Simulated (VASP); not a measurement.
# HfS2 in VASP: further runs, part 2 of 2

VASP 6.6.1. Earlier steps stand in the parts before.

### 3 Single point, PBE+D3(BJ)

This run uses another cell than the first one.

Contents of INCAR:

```
SYSTEM = HfS2
PREC = Accurate
ENCUT = 400
EDIFF = 1E-6
ISMEAR = 0
SIGMA = 0.02
LREAL = .FALSE.
LASPH = .TRUE.
NELM = 120
ALGO = Normal
ISIF = 2
LWAVE = .FALSE.
LCHARG = .FALSE.
LDIPOL = .TRUE.
IDIPOL = 3
DIPOL = 0.5 0.5 0.500
GGA = PE
IVDW = 12
NBANDS = 18
GGA_COMPAT = .FALSE.
NELMDL = -8
```

Contents of KPOINTS:

```
regular mesh
0
G
  9 9 1
  0 0 0
```

Contents of POSCAR:

```
HfS2
1.0
    3.8350000000      0.0000000000      0.0000000000
   -1.9175000000      3.3212074235      0.0000000000
    0.0000000000      0.0000000000     31.8247012176
S Hf
2 1
Direct
    0.6666666667      0.3333333333      0.4530867552
    0.3333333333      0.6666666667      0.5469132448
    0.0000000000      0.0000000000      0.5000000000
```

Potentials or basis: VASP PAW PBE potentials, release 64 (S, Hf_pv).

Run with:

```bash
$ cat potpaw_PBE.64/S/POTCAR potpaw_PBE.64/Hf_pv/POTCAR > POTCAR
$ mpirun -np 1 vasp_std > vasp.out
```

OUTCAR:

```text
SYSTEM = HfS2
   PREC = Accurate
   ENCUT = 400
   EDIFF = 1E-6
   ISMEAR = 0
   LREAL = .FALSE.
   LASPH = .TRUE.
   NELM = 120
   ISIF = 2
   GGA = PE
   IVDW = 12
   NELMDL = -8
 IVDW          = 12

 ion  position               nearest neighbor table
   1  0.667  0.333  0.453-   3 2.67   3 2.67   3 2.67
   2  0.333  0.667  0.547-   3 2.67   3 2.67   3 2.67
   3  0.000  0.000  0.500-   1 2.67   2 2.67   2 2.67   1 2.67   1 2.67   2 2.67

  LATTYP: Found a hexagonal cell.
 ALAT       =     3.8350000000
[... 442 lines left out ...]

  FORCE on cell =-STRESS in cart. coord.  units (eV):
  Direction    XX          YY          ZZ          XY          YZ          ZX
  --------------------------------------------------------------------------------------
  -------------------------------------------------------------------------------------
  Total      -6.00818    -6.00818    -4.05404    -0.00000     0.00000     0.00000
  in kB     -23.74803   -23.74803   -16.02408    -0.00000     0.00000     0.00000
  external pressure =      -21.17 kB  Pullay stress =        0.00 kB

 VOLUME and BASIS-vectors are now :
 -----------------------------------------------------------------------------
  energy-cutoff  :      400.00
  volume of cell :      405.35
      direct lattice vectors                 reciprocal lattice vectors
     3.835000000  0.000000000  0.000000000     0.260756193  0.150547658  0.000000000
    -1.917500000  3.321207424  0.000000000     0.000000000  0.301095316  0.000000000
     0.000000000  0.000000000 31.824701218     0.000000000  0.000000000  0.031422133

 POSITION                                       TOTAL-FORCE (eV/Angst)
 -----------------------------------------------------------------------------------
      1.91750      1.10707     14.41935         0.000000     -0.000000      1.350381
     -0.00000      2.21414     17.40535         0.000000      0.000000     -1.350381
      0.00000      0.00000     15.91235        -0.000000      0.000000      0.000000
 -----------------------------------------------------------------------------------
    total drift:                               -0.000000      0.000000      0.000000

  FREE ENERGIE OF THE ION-ELECTRON SYSTEM (eV)
  ---------------------------------------------------
  free  energy   TOTEN  =       -23.1674672515 eV

  energy  without entropy=      -23.1674672515  energy(sigma->0) =      -23.16746725

 vacuum level on the upper side and lower side of the slab         1.629         1.629
```

OSZICAR:

```text
N       E                     dE             d eps       ncg     rms          rms(c)
DAV:   1     0.100985593059E+03    0.10099E+03   -0.78925E+03   552   0.680E+02
DAV:   2    -0.943973327945E+01   -0.11043E+03   -0.10721E+03   576   0.145E+02
DAV:   3    -0.246672822761E+02   -0.15228E+02   -0.15167E+02   580   0.541E+01
[... 17 lines left out ...]
DAV:  21    -0.225710527541E+02   -0.23650E-04   -0.46839E-07   460   0.241E-03    0.507E-03
DAV:  22    -0.225710582032E+02   -0.54492E-05   -0.14548E-07   488   0.118E-03    0.193E-03
DAV:  23    -0.225710602927E+02   -0.20895E-05   -0.32055E-08   438   0.604E-04    0.705E-04
DAV:  24    -0.225710621269E+02   -0.18342E-05   -0.29136E-08   418   0.455E-04    0.832E-04
DAV:  25    -0.225710628345E+02   -0.70760E-06   -0.10368E-08   406   0.274E-04
   1 F= -.23167467E+02 E0= -.23167467E+02  d E =-.744637E-43
```

stdout:

```text
POSCAR found type information on POSCAR S Hf
 POSCAR found :  2 types and       3 ions
 scaLAPACK will be used
 LDA part: xc-table for (Slater+PW92), standard interpolation
 POSCAR, INCAR and KPOINTS ok, starting setup
 FFT: planning ... GRIDC
 FFT: planning ... GRID_SOFT
 FFT: planning ... GRID
 WAVECAR not read
 entering main loop
```

It took 2.8 min on 1 thread of Intel Xeon 8481C, shared host; peak memory 0.42 GiB.

What came out:

```
Free energy                : -23.1675 eV
Largest force              : 1.350 eV/Å
Band gap on the k mesh     : 1.49 eV (least direct gap 2.08 eV)
Dispersion energy per atom : -0.199 eV
```

Forces on the atoms (eV/Å):
```
S    0.000  0.000  1.350
S    0.000  0.000 -1.350
Hf   0.000  0.000  0.000
```

Caveat: spin-orbit coupling is left out, which moves the levels of the heavy elements.

### 4 Single point, PBE+D3(BJ)

This run uses another cell than the first one.

Contents of INCAR:

```
SYSTEM = HfS2
ALGO = Normal
DIPOL = 0.5 0.5 0.500
EDIFF = 1E-6
ENCUT = 400
GGA = PE
GGA_COMPAT = .FALSE.
IDIPOL = 3
ISIF = 2
ISMEAR = 0
IVDW = 12
LASPH = .TRUE.
LCHARG = .FALSE.
LDIPOL = .TRUE.
LREAL = .FALSE.
LWAVE = .FALSE.
NBANDS = 18
NELM = 120
NELMDL = -8
PREC = Accurate
SIGMA = 0.02
```

Contents of KPOINTS:

```
k-points
0
G
  9 9 1
  0 0 0
```

Contents of POSCAR:

```
HfS2
1.0
    3.4010000000      0.0000000000      0.0000000000
   -1.7005000000      2.9453523983      0.0000000000
    0.0000000000      0.0000000000     31.8247012176
S Hf
2 1
Direct
    0.6666666667      0.3333333333      0.4578314973
    0.3333333333      0.6666666667      0.5421685027
    0.0000000000      0.0000000000      0.5000000000
```

Run with:

```bash
$ cat potpaw_PBE.64/S/POTCAR potpaw_PBE.64/Hf_pv/POTCAR > POTCAR
$ mpirun -np 1 vasp_std > vasp.out
```

Wall time 97 s (1 thread of Intel Xeon (Emerald Rapids), shared host); peak memory 0.36 GiB.

Results (log left out):

| Quantity | Value |
| --- | --- |
| Free energy | -22.6803 eV |
| Largest force | 3.346 eV/Å |
| Band gap on the k mesh | 1.03 eV (least direct gap 1.90 eV) |
| Dispersion energy per atom | -0.267 eV |

Forces on the atoms (eV/Å):
```
S    0.000  0.000 -3.346
S    0.000  0.000  3.346
Hf   0.000  0.000  0.000
```

Levels at points of the mesh, in eV from the valence-band top:
```tsv
k point	band 7	band 8	band 9	band 10	band 11	band 12	band 13	band 14	band 15	band 16
(0.00, 0.00, 0.00)	-3.48	-3.48	-1.36	0.00	0.00	1.90	1.90	2.97	5.43	5.43
```

Caveat: spin-orbit coupling is left out, which moves the levels of the heavy elements.

### 5 Overview

| cell | gap on the mesh (eV) | largest force (eV/Å) |
| --- | --- | --- |
| a = 3.474, b = 3.474, c = 31.825 Å, angles 90.0, 90.0, 120.0°, 3 atoms, atomic positions A | 0.65 | 0.24 |
| a = 3.835, b = 3.835, c = 31.825 Å, angles 90.0, 90.0, 120.0°, 3 atoms, atomic positions B | 1.49 | 1.35 |
| a = 3.401, b = 3.401, c = 31.825 Å, angles 90.0, 90.0, 120.0°, 3 atoms, atomic positions C | 1.03 | 3.35 |

Alike in all rows: task single point; level PBE+D3(BJ); potentials or basis VASP PAW PBE potentials, release 64 (S, Hf_pv); no spin polarisation; k mesh 9 × 9 × 1; cutoff (eV) 400; smearing gaussian 0.02 eV.

Caveats: spin-orbit coupling is left out, which moves the levels of the heavy elements; semilocal functionals underestimate gaps, and a narrow one can read as zero (at least some runs).

Absolute energies hang on the potentials; compare differences alone.
